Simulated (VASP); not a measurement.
A run of VASP 6.6.1 is set up as follows.

Contents of INCAR:

```
SYSTEM = LiBeS3
PREC = Accurate
ENCUT = 600
EDIFF = 1E-6
ISMEAR = 0
SIGMA = 0.1
LREAL = .False.
LASPH = .True.
NELM = 80
ALGO = Normal
ISIF = 3
LWAVE = .False.
LCHARG = .False.
GGA = PE
IBRION = 2
NSW = 100
EDIFFG = -0.01
```

File KPOINTS:

```
Automatic mesh
0
Gamma
  8 8 10
  0 0 0
```

File POSCAR:

```
LiBeS3
1.0
    4.6577287011      0.0000000000      0.0000000000
    0.0000000000      4.6577287011      0.0000000000
    0.0000000000      0.0000000000      4.1744189943
Li Be S
1 1 3
Direct
    0.5000000000      0.5000000000      0.2213852253
    0.0000000000      0.0000000000      0.0117919467
    0.0000000000      0.5000000000      0.1071331497
    0.5000000000      0.0000000000      0.1071331497
    0.0000000000      0.0000000000      0.5173079486
```

Potentials or basis: VASP PAW PBE potentials, release 64 (Li_sv, Be, S).

Command:

```sh
$ cat potpaw_PBE.64/Li_sv/POTCAR potpaw_PBE.64/Be/POTCAR potpaw_PBE.64/S/POTCAR > POTCAR
$ mpirun -np 1 vasp_std > vasp.out
```

Question: Estimate the band gap on the k mesh.

Answer: Zero (an odd number of electrons rules out a gap without spin polarisation).

Question: Estimate the relaxed volume.

Answer: 17.86 Å³/atom.

Question: Estimate the space group after relaxing (to 0.1 Å).

Answer: P4mm (No. 99).

Question: Predict the relaxed cell.

Answer: a = 4.613 Å, b = 4.613 Å, c = 4.198 Å, α = 90.00°, β = 90.00°, γ = 90.00°.

The path:
```csv
step,energy change (eV),largest force (eV/Å),pressure (GPa),volume (Å³)
1,0.0000,0.0650,0.14,90.56
2,-0.0005,0.0595,0.01,90.77
3,-0.0006,0.0553,-0.10,90.93
4,-0.0010,0.0541,-0.09,90.89
5,-0.0020,0.0501,-0.06,90.76
6,-0.0034,0.0416,-0.01,90.50
7,-0.0036,0.0920,0.08,89.99
8,-0.0040,0.0610,0.03,90.23
9,-0.0043,0.0603,0.03,90.21
10,-0.0051,0.0579,0.03,90.14
11,-0.0065,0.0529,0.02,90.01
12,-0.0084,0.0450,0.00,89.74
13,-0.0081,0.0503,-0.06,89.20
14,-0.0089,0.0393,-0.03,89.50
15,-0.0095,0.0426,0.02,89.45
16,-0.0100,0.0503,0.11,89.36
17,-0.0103,0.0307,-0.02,89.60
18,-0.0104,0.0440,-0.09,89.72
19,-0.0107,0.0367,-0.06,89.67
20,-0.0111,0.0192,0.03,89.54
21,-0.0111,0.0190,0.03,89.55
22,-0.0111,0.0179,-0.04,89.65
23,-0.0111,0.0168,-0.03,89.62
24,-0.0112,0.0162,-0.02,89.57
25,-0.0113,0.0229,0.04,89.42
26,-0.0113,0.0504,0.13,89.13
27,-0.0114,0.0345,0.08,89.30
28,-0.0114,0.0321,0.07,89.30
29,-0.0115,0.0261,0.05,89.31
30,-0.0116,0.0143,0.02,89.31
31,-0.0116,0.0194,-0.05,89.33
32,-0.0116,0.0053,-0.01,89.32
33,-0.0116,0.0046,-0.01,89.31
```

Caveat: the cutoff is under 1.25 times the usual one of these potentials, so pressure, stress and relaxed cells hold a basis-set (Pulay) error; an odd number of electrons without spin polarisation forces a metal; a magnetic or distorted state may lie lower.

Cost: the PBE cell relaxation behind this (5 atoms in its input) took 18 min on one MPI rank of AMD EPYC 9R45 (Zen 5). The host was shared, so the time is rough.
